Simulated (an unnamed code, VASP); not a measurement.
## Two plane-wave programs on CaS

```
Ca S
1.0
     0.00000    2.78204    2.78204
     2.78204    0.00000    2.78204
     2.78204    2.78204    0.00000
Ca S
1 1
Direct
  0.00000 0.00000 0.00000
  0.50000 0.50000 0.50000
```

Alike in both runs: functional LDA; k mesh 8 × 8 × 8; occupations gaussian, width 0.02 eV; no spin polarisation.

The unnamed code relaxed the structure, and its values are those at the end. VASP's run is a single point on that final structure, the one shown.

|  | VASP | unnamed code |
| --- | --- | --- |
| version | VASP 6.6.1 | unnamed code |
| potentials or method | VASP PAW LDA potentials, release 64 (Ca_sv, S) | scalar-relativistic, plane waves, PAW |
| plane-wave cutoff (eV) | 500 | 420 |
| valence electrons in the cell | 16 | 16 |

The unnamed code gave:

| Property | Result |
| --- | --- |
| gap on the k mesh at the Fermi level (eV) | 1.97 |
| least direct gap on the mesh (eV) | 2.84 |
| pressure (GPa) | 0.0 |

**Question.** Which values does VASP return?

**Answer.** gap on the k mesh at the Fermi level (eV): 1.96; least direct gap on the mesh (eV): 2.83; pressure (GPa): 0.3.

LDA's correlation is that of Perdew and Zunger in VASP and of Perdew and Wang (1992) in the unnamed code.

How long it took:

- unnamed code: 1.2 s of wall time on 4 threads of an Intel Xeon 6975P-C (Granite Rapids), started by `dft run input.yaml --threads 4 --pin off --max-ram 8192MiB --backend cpu --events-out ev --progress --plain --runs-dir out`.

Each time is that of a single run on a host shared with other jobs, which can slow it. The unnamed code's time covers its whole relaxation, of 6 steps. The unnamed code was a development build. These times show the scale of the cost.
